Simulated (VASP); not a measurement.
# CoPtO2 (R-3m) in VASP: electric field gradients with r2SCAN

Aim: the electric field gradients of CoPtO2 with r2SCAN.

All numbers are computed with VASP 6.6.1; they aren't measurements. Logs are shortened: lines on timing, memory, paths and dates and some standing lists are left out, and cuts for length are marked.

### Step 1. The cell of the first run

It takes space group R-3m (No. 166, trigonal). Conventional cell: a = 2.825 Å, b = 2.825 Å, c = 17.818 Å, α = 90.00°, β = 90.00°, γ = 120.00°. Within 2.5 Å of Co (site symmetry -3m) lie 6 O at 1.90 Å. Pt (site symmetry -3m) has 2 O at 2.00 Å within 2.6 Å. Within 2.6 Å of O (site symmetry 3m) lie 3 Co at 1.90 Å and 1 Pt at 2.00 Å and 3 O at 2.53 Å.

### Step 2. Electric field gradients, r2SCAN

POSCAR

```
CoPtO2
1.0
    1.4122699173      0.8153744169      5.9393891094
   -1.4122699173      0.8153744169      5.9393891094
    0.0000000000     -1.6307488338      5.9393891094
Co Pt O
1 1 2
Direct
    0.5000000000      0.5000000000      0.5000000000
    0.0000000000      0.0000000000      0.0000000000
    0.8877559700      0.8877559700      0.8877559700
    0.1122440300      0.1122440300      0.1122440300
```

INCAR.step1

```
ALGO = Normal
EDIFF = 1E-4
ENCUT = 520
GGA = PE
ISMEAR = -1
LASPH = True
LCHARG = False
LREAL = False
LWAVE = True
NBANDS = 24
NELM = 100
PREC = Accurate
SIGMA = 0.05
```

INCAR.step2

```
ALGO = Normal
EDIFF = 1E-8
ENCUT = 520
ISIF = 2
ISMEAR = -1
ISTART = 1
LASPH = True
LCHARG = False
LEFG = True
LMIXTAU = True
LREAL = False
LWAVE = False
METAGGA = R2SCAN
NBANDS = 24
NELM = 100
PREC = Accurate
SIGMA = 0.05
```

KPOINTS

```
k-points
0
Gamma
  17 17 17
```

Potentials or basis: VASP PAW PBE potentials, release 64 (Co, Pt, O).

The run is started by

```sh
$ cat potpaw_PBE.64/Co/POTCAR potpaw_PBE.64/Pt/POTCAR potpaw_PBE.64/O/POTCAR > POTCAR
$ cp INCAR.step1 INCAR
$ mpirun -np 1 vasp_std > vasp.out
$ cp INCAR.step2 INCAR
$ mpirun -np 1 vasp_std > vasp.out
```

OUTCAR:

```text
EDIFF = 1E-8
   ENCUT = 520
   ISIF = 2
   ISMEAR = -1
   ISTART = 1
   LASPH = True
   LREAL = False
   METAGGA = R2SCAN
   NELM = 100
   PREC = Accurate

 ion  position               nearest neighbor table
   1  0.500  0.500  0.500-   4 1.90   3 1.90   4 1.90   4 1.90   3 1.90   3 1.90
   2  0.000  0.000  0.000-   3 2.00   4 2.00
   3  0.888  0.888  0.888-   1 1.90   1 1.90   1 1.90   2 2.00
   4  0.112  0.112  0.112-   1 1.90   1 1.90   1 1.90   2 2.00

  LATTYP: Found a trigonal (rhomboedric) cell.
 ALAT       =     6.1591951383
 COS(alpha) =     0.8948480128

  Lattice vectors:

 A1 = (   1.4122699173,   0.8153744169,   5.9393891094)
 A2 = (  -1.4122699173,   0.8153744169,   5.9393891094)
 A3 = (   0.0000000000,  -1.6307488338,   5.9393891094)

Analysis of symmetry for initial positions (statically):
=====================================================================
 Subroutine PRICEL returns:
 Original cell was already a primitive cell.

 Routine SETGRP: Setting up the symmetry group for a
 trigonal (rhombohedral) supercell.

 Subroutine GETGRP returns: Found 12 space group operations
 (whereof 12 operations were pure point group operations)
 out of a pool of 12 trial point group operations.

The static configuration has the point symmetry D_3d.

Analysis of symmetry for dynamics (positions and initial velocities):
=====================================================================
 Subroutine PRICEL returns:
 Original cell was already a primitive cell.

 Routine SETGRP: Setting up the symmetry group for a
 trigonal (rhombohedral) supercell.

 Subroutine GETGRP returns: Found 12 space group operations
 (whereof 12 operations were pure point group operations)
 out of a pool of 12 trial point group operations.

The dynamic configuration has the point symmetry D_3d.

 Subroutine INISYM returns: Found 12 space group operations
 (whereof 12 operations are pure point group operations),
 and found     1 'primitive' translations

----------------------------------------------------------------------------------------

                                     Primitive cell

  volume of cell :      41.0363

  direct lattice vectors                    reciprocal lattice vectors
     1.412269917  0.815374417  5.939389109     0.354039971  0.204405072  0.056122495
    -1.412269917  0.815374417  5.939389109    -0.354039971  0.204405072  0.056122495
     0.000000000 -1.630748834  5.939389109     0.000000000 -0.408810145  0.056122495

  length of vectors
     6.159195138  6.159195138  6.159195138     0.412644482  0.412644482  0.412644482

  position of ions in fractional coordinates (direct lattice)
     0.500000000  0.500000000  0.500000000
     0.000000000  0.000000000  0.000000000
     0.887755970  0.887755970  0.887755970
     0.112244030  0.112244030  0.112244030

  ion indices of the primitive-cell ions
   primitive index   ion index
                 1           1
                 2           2
                 3           3
                 4           4

----------------------------------------------------------------------------------------

 KPOINTS: k-points

Automatic generation of k-mesh.
 Grid dimensions read from file:
 generate k-points for:   17   17   17

 Generating k-lattice:

  Cartesian coordinates                     Fractional coordinates (reciprocal lattice)
     0.020825881  0.012023828  0.003301323     0.058823529 -0.000000000  0.000000000
    -0.020825881  0.012023828  0.003301323    -0.000000000  0.058823529  0.000000000
     0.000000000 -0.024047656  0.003301323     0.000000000  0.000000000  0.058823529

  Length of vectors
     0.024273205  0.024273205  0.024273205

  Shift w.r.t. Gamma in fractional coordinates (k-lattice)
     0.000000000  0.000000000  0.000000000

 Subroutine IBZKPT returns following result:
 ===========================================

 Found    489 irreducible k-points:

 Following reciprocal coordinates:
            Coordinates               Weight
  0.000000  0.000000  0.000000      1.000000
  0.058824  0.000000  0.000000      6.000000
  0.117647  0.000000  0.000000      6.000000
  0.176471  0.000000  0.000000      6.000000
  0.235294  0.000000  0.000000      6.000000
  0.294118  0.000000  0.000000      6.000000
[... 16 lines left out ...]
 -0.176471  0.058824  0.000000     12.000000
 -0.117647  0.058824 -0.000000     12.000000
 [... further k-points ...]
   k-points           NKPTS =    489   k-points in BZ     NKDIM =    489   number of bands    NBANDS=     24
   number of dos      NEDOS =    301   number of ions     NIONS =      4
   total plane-waves  NPLWV = 110592
   dimension x,y,z NGX =    48 NGY =   48 NGZ =   48
   dimension x,y,z NGXF=    96 NGYF=   96 NGZF=   96
   ions per type =               1   1   2
   NGX,Y,Z   is equivalent  to a cutoff of  12.96, 12.96, 12.96 a.u.
   NGXF,Y,Z  is equivalent  to a cutoff of  25.91, 25.91, 25.91 a.u.
 SYSTEM =  unknown system
   PREC   = accura    normal or accurate (medium, high low for compatibility)
   ISTART =      1    job   : 0-new  1-cont  2-samecut
   ICHARG =      0    charge: 1-file 2-atom 10-const
   ISPIN  =      1    spin polarized calculation?
   LNONCOLLINEAR =      F non collinear calculations
   LSORBIT =      F    spin-orbit coupling
   LASPH  =      T    aspherical Exc in radial PAW
   ENCUT  =  520.0 eV  38.22 Ry    6.18 a.u.  11.45 11.45 11.45*2*pi/ulx,y,z
   NELM   =    100;   NELMIN=  2; NELMDL=  0     # of ELM steps
   EDIFF  = 0.1E-07   stopping-criterion for ELM
   LREAL  =      F    real-space projection
   EDIFFG = 0.1E-06   stopping-criterion for IOM
   NSW    =      0    number of steps for IOM
   IBRION =     -1    ionic relax: 0-MD 1-quasi-New 2-CG
   NFREE  =      0    steps in history (QN), initial steepest desc. (CG)
   ISIF   =      2    stress and relaxation
   ISYM   =      2    0-nonsym 1-usesym 2-fastsym
   POTIM  = 0.5000    time-step for ionic-motion
   TEBEG  =    0.0;   TEEND  =   0.0 temperature during run
   PSTRESS=    0.0 pullay stress
   NELECT =      31.0000    total number of electrons
   NUPDOWN=      -1.0000    fix difference up-down
   EMIN   =  10.00;   EMAX   =-10.00  energy-range for DOS
   EFERMI =   0.00;   METHOD = LEGACY
   ISMEAR =    -1;   SIGMA  =   0.05  broadening in eV -4-tet -1-fermi 0-gaus
   EFERMI_NEDOS =   21; number of points for ismear=-14 and -15
   IALGO  =     38    algorithm
   IMIX   =      4    mixing-type and parameters
     AMIX     =   0.40;   BMIX     =  1.00
     AMIX_MAG =   1.60;   BMIX_MAG =  1.00
  volume/ion in A,a.u.               =      10.26        69.23
  Fermi-wavevector in a.u.,A,eV,Ry     =   1.490983  2.817550 30.246177  2.223031
  Thomas-Fermi vector in A             =   2.603696
   LORBIT       =      0    0 simple, 1 ext, 2 COOP (PROOUT), +10 PAW based schemes
   METAGGA = R2SCAN    functional components
   LHFCALC =     F    Hartree Fock is set to
   AEXX    =    0.0000 exact exchange contribution
   IVDW    =     0    specifies the selected vdW correction
   LEPSILON=     F    determine dielectric tensor
   LRPA    =     F    only Hartree local field effects (RPA)
 non-spin polarized calculation
  energy-cutoff  :      520.00
  volume of cell :       41.04
 maximum number of plane-waves:      1121
 NGX is ok and might be reduce to    48
   NGX = 23   NGY = 23   NGZ = 23

 number of electron      30.9999999 magnetization

 Free energy of the ion-electron system (eV)
  ---------------------------------------------------
  ext. energy  EPLUGINS =         0.00000000
  ---------------------------------------------------
  free energy    TOTEN  =       -80.95317845 eV

  energy without entropy =      -80.94687145  energy(sigma->0) =      -80.95002495

 E-fermi :   8.6645     XC(G=0): -13.5769

 val. band max:        8.6217674261   @ k =  -0.2941   0.3529   0.2941
 cond. band min:       8.7151099585   @ k =  -0.2353   0.1765   0.0588
 fundamental gap:      0.0933425324
 Fermi energy:         8.6644534150

 k-point     1 :       0.0000    0.0000    0.0000
  band No.  band energies     occupation
      1     -14.2391      2.00000
      2     -12.3502      2.00000
      3      -1.4028      2.00000
      4       1.2933      2.00000
      5       1.7648      2.00000
      6       1.7648      2.00000
[... 637 lines left out ...]
     23      24.4898      0.00000
     24      24.9744      0.00000

 [... further k-points ...]
[... 5 lines left out ...]
  --------------------------------------------------------------------------------------
  -------------------------------------------------------------------------------------
  Total        0.0313544      0.0313544      0.2844751     -0.0000000     -0.0000000      0.0000000
  in kB        1.2241673      1.2241673     11.1067525     -0.0000000     -0.0000000      0.0000000
  external PRESSURE =       4.5183624 kB  Pullay stress =       0.0000000 kB

 VOLUME and BASIS-vectors are now :
 -----------------------------------------------------------------------------
  energy-cutoff  :      520.00
  volume of cell :       41.04
      direct lattice vectors                 reciprocal lattice vectors
     1.412269917  0.815374417  5.939389109     0.354039971  0.204405072  0.056122495
    -1.412269917  0.815374417  5.939389109    -0.354039971  0.204405072  0.056122495
     0.000000000 -1.630748834  5.939389109     0.000000000 -0.408810145  0.056122495

 POSITION                                       TOTAL-FORCE (eV/Angst)
 -----------------------------------------------------------------------------------
      0.00000      0.00000      8.90908         0.000000      0.000000     -0.000000
      0.00000      0.00000      0.00000        -0.000000      0.000000      0.000000
      0.00000      0.00000     15.81818        -0.000000     -0.000000     -0.027042
      0.00000      0.00000      1.99998        -0.000000      0.000000      0.027042
 -----------------------------------------------------------------------------------
    total drift:                                0.000000      0.000000     -0.000000

  FREE ENERGIE OF THE ION-ELECTRON SYSTEM (eV)
  ---------------------------------------------------
  free  energy   TOTEN  =       -80.9531784460 eV

  energy  without entropy=      -80.9468714465  energy(sigma->0) =      -80.95002495

 Electric field gradients (V/A^2)
---------------------------------------------------------------------
 ion       V_xx      V_yy      V_zz      V_xy      V_xz      V_yz
---------------------------------------------------------------------
   1     -13.709   -13.709    27.419     0.000    -0.000    -0.000
   2      11.349    11.349   -22.699     0.000     0.000     0.000
   3     -23.796   -23.796    47.591    -0.000     0.000     0.000
   4     -23.796   -23.796    47.591     0.000     0.000     0.000
---------------------------------------------------------------------

 Electric field gradients after diagonalization (V/A^2)
 (convention: |V_zz| > |V_xx| > |V_yy|)
----------------------------------------------------------------------
 ion       V_xx      V_yy      V_zz     asymmetry (V_yy - V_xx)/ V_zz
----------------------------------------------------------------------
   1     -13.709   -13.709    27.419       0.000
   2      11.349    11.349   -22.699       0.000
   3     -23.796   -23.796    47.591       0.000
   4     -23.796   -23.796    47.591       0.000
----------------------------------------------------------------------

           NMR quadrupolar parameters

 Cq : quadrupolar parameter    Cq=e*Q*V_zz/h
 eta: asymmetry parameters     (V_yy - V_xx)/ V_zz
 Q  : nuclear electric quadrupole moment in mb (millibarn)
----------------------------------------------------------------------
 ion       Cq(MHz)       eta       Q (mb)
----------------------------------------------------------------------
   1       0.066       0.000       1.000
   2      -0.055       0.000       1.000
   3       0.115       0.000       1.000
   4       0.115       0.000       1.000
----------------------------------------------------------------------
```

Wall time 67 min (1 thread of Intel Xeon 6975P-C (Granite Rapids), shared host); peak memory 0.77 GiB.

Results:

| Property | Result |
| --- | --- |
| Free energy | -80.9532 eV |
| Pressure | 0.5 GPa |
| Largest force | 0.027 eV/Å |
| Band gap on the k mesh | zero (an odd number of electrons rules out a gap without spin polarisation) |
| Largest electric field gradient by atom | Co +27.4; Pt -22.7; O +47.6 V/Å² |

Forces in eV/Å, atoms in the order of the input:
```
Co   0.000  0.000  0.000
Pt   0.000  0.000  0.000
O    0.000  0.000 -0.027
O    0.000  0.000  0.027
```

Levels at points of the mesh, in eV from the Fermi level:
| k point | band 14 | band 15 | band 16 | band 17 | band 18 | band 19 |
| --- | --- | --- | --- | --- | --- | --- |
| (0.00, 0.00, 0.00) | -2.17 | -1.84 | -1.84 | 1.91 | 1.91 | 2.98 |

Electric field gradients, principal values (V/Å²):
| atom | least | middle | greatest (by size) |
| --- | --- | --- | --- |
| 1 Co | -13.709 | -13.709 | 27.419 |
| 2 Pt | 11.349 | 11.349 | -22.699 |
| 3 O | -23.796 | -23.796 | 47.591 |
| 4 O | -23.796 | -23.796 | 47.591 |

Caveat: without QUAD_EFG the Cq values of the log hold for a quadrupole moment of 1 mb, not for the nuclei; the PAW data sets were made with another functional, which shifts forces and pressure a little; spin-orbit coupling is left out, which moves the levels of the heavy elements; an odd number of electrons without spin polarisation forces a metal; a magnetic or distorted state may lie lower; the run has no spin polarisation; semilocal functionals often make such compounds metallic where correlation or magnetic order opens a gap, which also shifts bond lengths. Spin polarisation is off, so any magnetic state and its effect on volume and gap are missing.
